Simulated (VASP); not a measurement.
# Mo (Fmmm) in VASP: single point with PBE

Aim: the single point of Mo with PBE.

Program: VASP 6.6.1. These are calculated values, not measurements. Logs are shortened: lines on timing, memory, paths and dates and some standing lists are left out, and cuts for length are marked.

## Step 1: The cell of the first run

It takes space group Fmmm (No. 69, orthorhombic). Conventional cell: a = 3.147 Å, b = 4.421 Å, c = 4.480 Å, α = 90.00°, β = 90.00°, γ = 90.00°. Mo (site symmetry mmm) has 14 Mo at 2.71 to 3.15 Å within 3.6 Å.

## Step 2: Single point, PBE

Input file INCAR:

```
SYSTEM = Mo
PREC     = Accurate       ! precision mode
ENCUT    = 500            ! plane-wave cutoff, eV
EDIFF    = 1E-6           ! SCF threshold, eV
ISMEAR   = -1             ! smearing method
SIGMA    = 0.1            ! smearing width, eV
LREAL    = .False.        ! projectors in reciprocal space
LASPH    = .True.         ! aspherical terms in the spheres
NELM     = 120            ! most SCF steps
ALGO     = Normal         ! electronic algorithm
ISIF     = 2              ! what is computed and relaxed
LWAVE    = .False.        ! write WAVECAR
LCHARG   = .False.        ! write CHGCAR
GGA      = PE             ! functional
NBANDS   = 13             ! bands
GGA_COMPAT= .False.
```

Input file KPOINTS:

```
Automatic mesh
0
Gamma
  15 15 15
  0 0 0
```

Input file POSCAR:

```
Mo
1.0
   -1.5629305333      1.5629305333      1.5734200000
    1.5629305333     -1.5629305333      1.5734200000
    1.5839094667      1.5839094667     -1.5734200000
Mo
1
Direct
    0.0000000000      0.0000000000      0.0000000000
```

Potentials or basis: VASP PAW PBE potentials, release 64 (Mo_sv).

The run is started by

```
> cat potpaw_PBE.64/Mo_sv/POTCAR > POTCAR
> mpirun -np 1 vasp_std > vasp.out
```

OUTCAR:

```text
SYSTEM = Mo
   PREC = Accurate
   ENCUT = 500
   EDIFF = 1E-6
   ISMEAR = -1
   LREAL = .False.
   LASPH = .True.
   NELM = 120
   ISIF = 2
   GGA = PE

 ion  position               nearest neighbor table
   1  0.000  0.000  0.000-

  LATTYP: Found a face centered orthorhombic cell.
 ALAT       =     3.1468400000
 B/A-ratio  =     1.4047854719
 C/A-ratio  =     1.4236416528

  Lattice vectors:

 A1 = (   3.1468400000,   0.0209789334,   0.0000000000)
 A2 = (   1.5839094667,   1.5839094667,   1.5734200000)
 A3 = (   1.5629305333,  -1.5629305333,   1.5734200000)

Analysis of symmetry for initial positions (statically):
=====================================================================
 Subroutine PRICEL returns:
 Original cell was already a primitive cell.

 Routine SETGRP: Setting up the symmetry group for a
 face centered orthorhombic supercell.

 Subroutine GETGRP returns: Found  8 space group operations
 (whereof  8 operations were pure point group operations)
 out of a pool of  8 trial point group operations.

The static configuration has the point symmetry D_2h.

Analysis of symmetry for dynamics (positions and initial velocities):
=====================================================================
 Subroutine PRICEL returns:
 Original cell was already a primitive cell.

 Routine SETGRP: Setting up the symmetry group for a
 face centered orthorhombic supercell.

 Subroutine GETGRP returns: Found  8 space group operations
 (whereof  8 operations were pure point group operations)
 out of a pool of  8 trial point group operations.

The dynamic configuration has the point symmetry D_2h.

 Subroutine INISYM returns: Found  8 space group operations
 (whereof  8 operations are pure point group operations),
 and found     1 'primitive' translations

----------------------------------------------------------------------------------------

                                     Primitive cell

  volume of cell :      15.5803

  direct lattice vectors                    reciprocal lattice vectors
    -1.562930533  1.562930533  1.573420000    -0.002118622  0.317793230  0.317779105
     1.562930533 -1.562930533  1.573420000     0.317793230 -0.002118622  0.317779105
     1.583909467  1.583909467 -1.573420000     0.315674608  0.315674608  0.000000000

  length of vectors
     2.713144707  2.713144707  2.737368973     0.449422502  0.449422502  0.446431312

  position of ions in fractional coordinates (direct lattice)
     0.000000000  0.000000000  0.000000000

  ion indices of the primitive-cell ions
   primitive index   ion index
                 1           1

----------------------------------------------------------------------------------------

 KPOINTS: Automatic mesh

Automatic generation of k-mesh.
 Grid dimensions read from file:
 generate k-points for:   15   15   15

 Generating k-lattice:

  Cartesian coordinates                     Fractional coordinates (reciprocal lattice)
    -0.000141241  0.021186215  0.021185274     0.066666667  0.000000000 -0.000000000
     0.021186215 -0.000141241  0.021185274     0.000000000  0.066666667 -0.000000000
     0.021044974  0.021044974  0.000000000     0.000000000  0.000000000  0.066666667

  Length of vectors
     0.029961500  0.029961500  0.029762087

  Shift w.r.t. Gamma in fractional coordinates (k-lattice)
     0.000000000  0.000000000  0.000000000

 Subroutine IBZKPT returns following result:
 ===========================================

 Found    512 irreducible k-points:

 Following reciprocal coordinates:
            Coordinates               Weight
  0.000000  0.000000  0.000000      1.000000
  0.066667  0.000000 -0.000000      8.000000
  0.133333  0.000000  0.000000      8.000000
  0.200000  0.000000 -0.000000      8.000000
  0.266667  0.000000  0.000000      8.000000
  0.333333  0.000000  0.000000      8.000000
[... 16 lines left out ...]
  0.133333  0.133333  0.000000      4.000000
  0.200000  0.133333  0.000000      8.000000
 [... further k-points ...]
   k-points           NKPTS =    512   k-points in BZ     NKDIM =    512   number of bands    NBANDS=     13
   number of dos      NEDOS =    301   number of ions     NIONS =      1
   total plane-waves  NPLWV =   8000
   dimension x,y,z NGX =    20 NGY =   20 NGZ =   20
   dimension x,y,z NGXF=    40 NGYF=   40 NGZF=   40
   ions per type =               1
   NGX,Y,Z   is equivalent  to a cutoff of  12.25, 12.25, 12.15 a.u.
   NGXF,Y,Z  is equivalent  to a cutoff of  24.51, 24.51, 24.29 a.u.
 SYSTEM =  Mo
   PREC   = accura    normal or accurate (medium, high low for compatibility)
   ISTART =      0    job   : 0-new  1-cont  2-samecut
   ICHARG =      2    charge: 1-file 2-atom 10-const
   ISPIN  =      1    spin polarized calculation?
   LNONCOLLINEAR =      F non collinear calculations
   LSORBIT =      F    spin-orbit coupling
   LASPH  =      T    aspherical Exc in radial PAW
   ENCUT  =  500.0 eV  36.75 Ry    6.06 a.u.   4.95  4.95  4.99*2*pi/ulx,y,z
   NELM   =    120;   NELMIN=  2; NELMDL= -5     # of ELM steps
   EDIFF  = 0.1E-05   stopping-criterion for ELM
   LREAL  =      F    real-space projection
   EDIFFG = 0.1E-04   stopping-criterion for IOM
   NSW    =      0    number of steps for IOM
   IBRION =     -1    ionic relax: 0-MD 1-quasi-New 2-CG
   NFREE  =      0    steps in history (QN), initial steepest desc. (CG)
   ISIF   =      2    stress and relaxation
   ISYM   =      2    0-nonsym 1-usesym 2-fastsym
   POTIM  = 0.5000    time-step for ionic-motion
   TEBEG  =    0.0;   TEEND  =   0.0 temperature during run
   PSTRESS=    0.0 pullay stress
   NELECT =      14.0000    total number of electrons
   NUPDOWN=      -1.0000    fix difference up-down
   EMIN   =  10.00;   EMAX   =-10.00  energy-range for DOS
   EFERMI =   0.00;   METHOD = LEGACY
   ISMEAR =    -1;   SIGMA  =   0.10  broadening in eV -4-tet -1-fermi 0-gaus
   EFERMI_NEDOS =   21; number of points for ismear=-14 and -15
   IALGO  =     38    algorithm
   IMIX   =      4    mixing-type and parameters
     AMIX     =   0.40;   BMIX     =  1.00
     AMIX_MAG =   1.60;   BMIX_MAG =  1.00
  volume/ion in A,a.u.               =      15.58       105.14
  Fermi-wavevector in a.u.,A,eV,Ry     =   1.579765  2.985324 33.955501  2.495659
  Thomas-Fermi vector in A             =   2.680095
   LORBIT       =      0    0 simple, 1 ext, 2 COOP (PROOUT), +10 PAW based schemes
   GGA     = PE    functional components
   LHFCALC =     F    Hartree Fock is set to
   AEXX    =    0.0000 exact exchange contribution
   IVDW    =     0    specifies the selected vdW correction
   LEPSILON=     F    determine dielectric tensor
   LRPA    =     F    only Hartree local field effects (RPA)
 non-spin polarized calculation
  energy-cutoff  :      500.00
  volume of cell :       15.58
 maximum number of plane-waves:       407
   NGX =  9   NGY =  9   NGZ =  9

 number of electron      14.0000001 magnetization

 Free energy of the ion-electron system (eV)
  ---------------------------------------------------
  ext. energy  EPLUGINS =         0.00000000
  ---------------------------------------------------
  free energy    TOTEN  =       -10.93967015 eV

  energy without entropy =      -10.91749186  energy(sigma->0) =      -10.92858100

 E-fermi :  12.6092     XC(G=0): -13.4091

 val. band max:       12.5895870472   @ k =  -0.1333   0.1333   0.2667
 cond. band min:      12.6201427833   @ k =  -0.2000   0.2000   0.1333
 fundamental gap:      0.0305557361
 Fermi energy:        12.6092463200

 k-point     1 :       0.0000    0.0000    0.0000
  band No.  band energies     occupation
      1     -48.6349      2.00000
      2     -21.9134      2.00000
      3     -21.8928      2.00000
      4     -21.8733      2.00000
      5       5.4002      2.00000
      6      11.1695      2.00000
      7      11.2717      2.00000
      8      11.3833      1.99999
      9      14.3152      0.00000
     10      14.3204      0.00000
     11      27.3666      0.00000
     12      27.4848      0.00000
     13      27.6023      0.00000

 k-point     2 :       0.0667    0.0000   -0.0000
  band No.  band energies     occupation
      1     -48.6236      2.00000
      2     -21.9621      2.00000
      3     -21.9181      2.00000
      4     -21.8856      2.00000
      5       5.5975      2.00000
      6      11.1218      2.00000
      7      11.2732      2.00000
      8      11.4845      1.99997
      9      14.1536      0.00000
     10      14.3216      0.00000
     11      27.5943      0.00000
     12      27.7928      0.00000
     13      27.9356      0.00000

 k-point     3 :       0.1333    0.0000    0.0000
  band No.  band energies     occupation
      1     -48.5914      2.00000
      2     -22.1419      2.00000
      3     -21.9728      2.00000
      4     -21.8921      2.00000
      5       6.1464      2.00000
      6      10.8535      2.00000
      7      11.1743      2.00000
      8      12.0088      1.99507
      9      13.8448      0.00001
     10      14.3399      0.00000
     11      27.9270      0.00000
     12      28.7111      0.00000
     13      28.8247      0.00000
[... 305 lines left out ...]
 k-point    23 :       0.1333    0.1333    0.0000
  band No.  band energies     occupation
      1     -48.5191      2.00000
      2     -22.5128      2.00000
      3     -22.0536      2.00000
      4     -21.9673      2.00000
      5       7.3388      2.00000
      6      10.5017      2.00000
      7      10.5100      2.00000
      8      13.4036      0.00071
      9      13.6035      0.00010
     10      14.6984      0.00000
     11      28.7353      0.00000
     12      28.7804      0.00000
     13      30.2107      0.00000

 k-point    24 :       0.2000    0.1333    0.0000
  band No.  band energies     occupation
      1     -48.4685      2.00000
      2     -22.7424      2.00000
      3     -22.1638      2.00000
      4     -21.9837      2.00000
      5       7.9668      2.00000
      6      10.0869      2.00000
      7      10.5416      2.00000
      8      13.4470      0.00046
      9      14.7182      0.00000
     10      15.0281      0.00000
     11      27.6439      0.00000
     12      28.5678      0.00000
     13      31.2768      0.00000

 [... further k-points ...]

------------------------ aborting loop because EDIFF is reached ----------------------------------------

  FORCE on cell =-STRESS in cart. coord.  units (eV):
  Direction    XX          YY          ZZ          XY          YZ          ZX
  --------------------------------------------------------------------------------------
  -------------------------------------------------------------------------------------
  Total        0.4227584      0.4227584      0.4253667     -0.1329988      0.0000000      0.0000000
  in kB       43.4738542     43.4738542     43.7420707    -13.6767720      0.0000000      0.0000000
  external PRESSURE =      43.5632597 kB  Pullay stress =       0.0000000 kB

 VOLUME and BASIS-vectors are now :
 -----------------------------------------------------------------------------
  energy-cutoff  :      500.00
  volume of cell :       15.58
      direct lattice vectors                 reciprocal lattice vectors
    -1.562930533  1.562930533  1.573420000    -0.002118622  0.317793230  0.317779105
     1.562930533 -1.562930533  1.573420000     0.317793230 -0.002118622  0.317779105
     1.583909467  1.583909467 -1.573420000     0.315674608  0.315674608  0.000000000

 POSITION                                       TOTAL-FORCE (eV/Angst)
 -----------------------------------------------------------------------------------
      0.00000      0.00000      0.00000        -0.000000      0.000000      0.000000
 -----------------------------------------------------------------------------------
    total drift:                                0.000000     -0.000000      0.000000

  FREE ENERGIE OF THE ION-ELECTRON SYSTEM (eV)
  ---------------------------------------------------
  free  energy   TOTEN  =       -10.9396701462 eV

  energy  without entropy=      -10.9174918592  energy(sigma->0) =      -10.92858100
```

It took 76 s on 1 thread of Intel Xeon (Emerald Rapids), shared host; peak memory 0.2 GiB.

What came out:

```
Free energy            : -10.9397 eV
Pressure               : 4.4 GPa
Band gap on the k mesh : zero (bands 7 and 8 overlap by 4.94 eV)
```

Caveat: the cell stands under pressure.

The gap in the log of VASP goes by the Fermi energy; the results here count the filled bands.